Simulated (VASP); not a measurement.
Wanted: the native input for a VASP 6.6.1 run.

| Property | Result |
| --- | --- |
| Task | single point |
| Functional | PBE |
| Potentials or basis | VASP PAW PBE potentials, release 64 (Mo_sv, O, Se) |
| Cutoff | 520 eV |
| k mesh | 12 × 12 × 1 |
| Occupations | fermi-dirac, width 0.02 eV |
| Spin | no spin polarisation |
| Dipole correction | yes |
| Further INCAR settings | ALGO = Normal; EDIFF = 1e-06; NBANDS = 20 |

The structure of MoSeO lies in POSCAR:

```
MoSeO
1.0
    2.9354095190      0.0000000000      0.0000000000
   -1.4677047595      2.6480616812      0.0000000000
    0.0000000000      0.0000000000     30.1549739584
Mo O Se
1 1 1
Direct
    0.3347251994      0.6694503989      0.3056779460
    0.6651772330      0.3303544660      0.3429059043
    0.6667642342      0.3335284684      0.2467908244
```

This cell differs from its parent crystal: uniaxial x strain -4.0%.

One way to write it, as run:

INCAR

```
SYSTEM = MoSeO
  ALGO = Normal
  DIPOL = 0.5 0.5 0.298
  EDIFF = 1E-6
  ENCUT = 520
  GGA = PE
  IDIPOL = 3
  ISIF = 2
  ISMEAR = -1
  LASPH = .True.
  LCHARG = .True.
  LDIPOL = .True.
  LELF = .True.
  LREAL = .False.
  LVACPOTAV = .True.
  LVHAR = .True.
  LWAVE = .False.
  NBANDS = 20
  NELM = 80
  PREC = Accurate
  SIGMA = 0.02
```

KPOINTS

```
k-points
0
Gamma
  12 12 1
  0 0 0
```

Potentials or basis: VASP PAW PBE potentials, release 64 (Mo_sv, O, Se).

Launch:

```console
$ cat potpaw_PBE.64/Mo_sv/POTCAR potpaw_PBE.64/O/POTCAR potpaw_PBE.64/Se/POTCAR > POTCAR
$ mpirun -np 1 vasp_std > vasp.out
```

It gave:

```json
{
 "Largest force": "0.407 eV/Å",
 "Band gap on the k mesh": "1.11 eV (least direct gap 2.12 eV)"
}
```

Caveat: the cell differs from its parent crystal (uniaxial x strain -4.0%).

Wall time 2.1 min on 1 thread of Intel(R) Xeon(R) 6975P-C (Granite Rapids) (shared host), peak memory 0.49 GiB.
